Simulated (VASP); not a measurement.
# As (Pm-3m) in VASP: further runs, part 2 of 2

VASP 6.6.1.

## Step 4: Electric field gradients, PBE

This run uses another cell than the first one, of 20.33 Å³/atom, 1.063 times its volume.

The input, INCAR:

```
PREC     = Accurate       # precision mode
ENCUT    = 520            # plane-wave cutoff, eV
EDIFF    = 1E-8           # SCF threshold, eV
ISMEAR   = -1             # smearing method
SIGMA    = 0.03           # smearing width, eV
LREAL    = F              # projectors in reciprocal space
LASPH    = T              # aspherical terms in the spheres
NELM     = 80             # most SCF steps
ALGO     = Normal         # electronic algorithm
ISIF     = 2              # what is computed and relaxed
LWAVE    = F              # write WAVECAR
LCHARG   = F              # write CHGCAR
GGA      = PE             # functional
LEFG     = T            
NBANDS   = 8              # bands
```

The input, KPOINTS:

```
regular mesh
0
Gamma
  13 13 13
```

The input, POSCAR:

```
As
1.0
    2.7293015620      0.0000000000      0.0000000000
    0.0000000000      2.7293015620      0.0000000000
    0.0000000000      0.0000000000      2.7293015620
As
1
Direct
    0.0000000000      0.0000000000      0.0000000000
```

Potentials or basis: VASP PAW PBE potentials, release 64 (As).

Command:

```
$ cat potpaw_PBE.64/As/POTCAR > POTCAR
$ mpirun -np 1 vasp_std > vasp.out
```

OUTCAR:

```text
PREC = Accurate
   ENCUT = 520
   EDIFF = 1E-8
   ISMEAR = -1
   LREAL = F
   LASPH = T
   NELM = 80
   ISIF = 2
   GGA = PE

 ion  position               nearest neighbor table
   1  0.000  0.000  0.000-

  LATTYP: Found a simple cubic cell.
 ALAT       =     2.7293015620

  Lattice vectors:

 A1 = (   2.7293015620,   0.0000000000,   0.0000000000)
 A2 = (   0.0000000000,   2.7293015620,   0.0000000000)
 A3 = (   0.0000000000,   0.0000000000,   2.7293015620)

Analysis of symmetry for initial positions (statically):
=====================================================================
 Subroutine PRICEL returns:
 Original cell was already a primitive cell.

 Routine SETGRP: Setting up the symmetry group for a
 simple cubic supercell.

 Subroutine GETGRP returns: Found 48 space group operations
 (whereof 48 operations were pure point group operations)
[... 443 lines left out ...]

 VOLUME and BASIS-vectors are now :
 -----------------------------------------------------------------------------
  energy-cutoff  :      520.00
  volume of cell :       20.33
      direct lattice vectors                 reciprocal lattice vectors
     2.729301562  0.000000000  0.000000000     0.366394104  0.000000000  0.000000000
     0.000000000  2.729301562  0.000000000     0.000000000  0.366394104  0.000000000
     0.000000000  0.000000000  2.729301562     0.000000000  0.000000000  0.366394104

 POSITION                                       TOTAL-FORCE (eV/Angst)
 -----------------------------------------------------------------------------------
      0.00000      0.00000      0.00000         0.000000      0.000000      0.000000
 -----------------------------------------------------------------------------------
    total drift:                               -0.000000     -0.000000     -0.000000

  FREE ENERGIE OF THE ION-ELECTRON SYSTEM (eV)
  ---------------------------------------------------
  free  energy   TOTEN  =        -4.5741958081 eV

  energy  without entropy=       -4.5733307219  energy(sigma->0) =       -4.57376326

 Electric field gradients (V/A^2)
---------------------------------------------------------------------
 ion       V_xx      V_yy      V_zz      V_xy      V_xz      V_yz
---------------------------------------------------------------------
   1      -0.000     0.000     0.000     0.000    -0.000    -0.000
---------------------------------------------------------------------

 Electric field gradients after diagonalization (V/A^2)
 (convention: |V_zz| > |V_xx| > |V_yy|)
----------------------------------------------------------------------
 ion       V_xx      V_yy      V_zz     asymmetry (V_yy - V_xx)/ V_zz
----------------------------------------------------------------------
   1      -0.000     0.000     0.000       0.323
----------------------------------------------------------------------

           NMR quadrupolar parameters

 Cq : quadrupolar parameter    Cq=e*Q*V_zz/h
 eta: asymmetry parameters     (V_yy - V_xx)/ V_zz
 Q  : nuclear electric quadrupole moment in mb (millibarn)
----------------------------------------------------------------------
 ion       Cq(MHz)       eta       Q (mb)
----------------------------------------------------------------------
   1       0.000       0.323       1.000
----------------------------------------------------------------------
```

OSZICAR:

```text
N       E                     dE             d eps       ncg     rms          rms(c)
DAV:   1     0.313440198989E+01    0.31344E+01   -0.21302E+03  1344   0.474E+02
DAV:   2    -0.448280137153E+01   -0.76172E+01   -0.73619E+01  1816   0.515E+01
DAV:   3    -0.456950280413E+01   -0.86701E-01   -0.86699E-01  1552   0.613E+00
DAV:   4    -0.456960077499E+01   -0.97971E-04   -0.97970E-04  2056   0.235E-01
DAV:   5    -0.456960081312E+01   -0.38128E-07   -0.38203E-07  1568   0.278E-03    0.200E+00
DAV:   6    -0.457219840994E+01   -0.25976E-02   -0.68141E-04  1728   0.198E-01    0.119E+00
DAV:   7    -0.457414342866E+01   -0.19450E-02   -0.18473E-03  1456   0.315E-01    0.801E-02
DAV:   8    -0.457419344401E+01   -0.50015E-04   -0.61870E-05  1824   0.584E-02    0.426E-03
DAV:   9    -0.457419542770E+01   -0.19837E-05   -0.14786E-06  1688   0.866E-03    0.231E-03
DAV:  10    -0.457419574403E+01   -0.31633E-06   -0.66989E-07  1648   0.522E-03    0.247E-04
DAV:  11    -0.457419578606E+01   -0.42029E-07   -0.29329E-09  1696   0.399E-04    0.987E-05
DAV:  12    -0.457419580513E+01   -0.19079E-07   -0.37716E-10   952   0.158E-04    0.410E-05
DAV:  13    -0.457419580805E+01   -0.29159E-08   -0.62063E-12   744   0.222E-05
   1 F= -.45741958E+01 E0= -.45737633E+01  d E =-.865086E-03
```

stdout:

```text
POSCAR found type information on POSCAR As
 POSCAR found :  1 types and       1 ions
 scaLAPACK will be used
 LDA part: xc-table for (Slater+PW92), standard interpolation
 POSCAR, INCAR and KPOINTS ok, starting setup
 FFT: planning ... GRIDC
 FFT: planning ... GRID_SOFT
 FFT: planning ... GRID
 WAVECAR not read
 entering main loop
ion   1
```

Run time: 8.7 s. Hardware: 1 thread of AMD EPYC 7R43 (Zen 3), shared host; peak memory 0.09 GiB.

Results:

```
Free energy : -4.5742 eV
Pressure    : 0.2 GPa
```

Caveat: without QUAD_EFG the Cq values of the log hold for a quadrupole moment of 1 mb, not for the nuclei.

## Step 5: Overview

| cell | gap on the mesh (eV) | pressure (GPa) |
| --- | --- | --- |
| a = 2.674 Å, 1 atom | none | 6.0 |
| a = 2.711 Å, 1 atom | none | 1.9 |
| a = 2.729 Å, 1 atom | none | 0.2 |

Alike in all rows: task electric field gradients; level PBE; potentials or basis VASP PAW PBE potentials, release 64 (As); no spin polarisation; k mesh 13 × 13 × 13; cutoff (eV) 520; smearing fermi-dirac 0.03 eV.

Absolute energies hang on the potentials; compare differences alone.
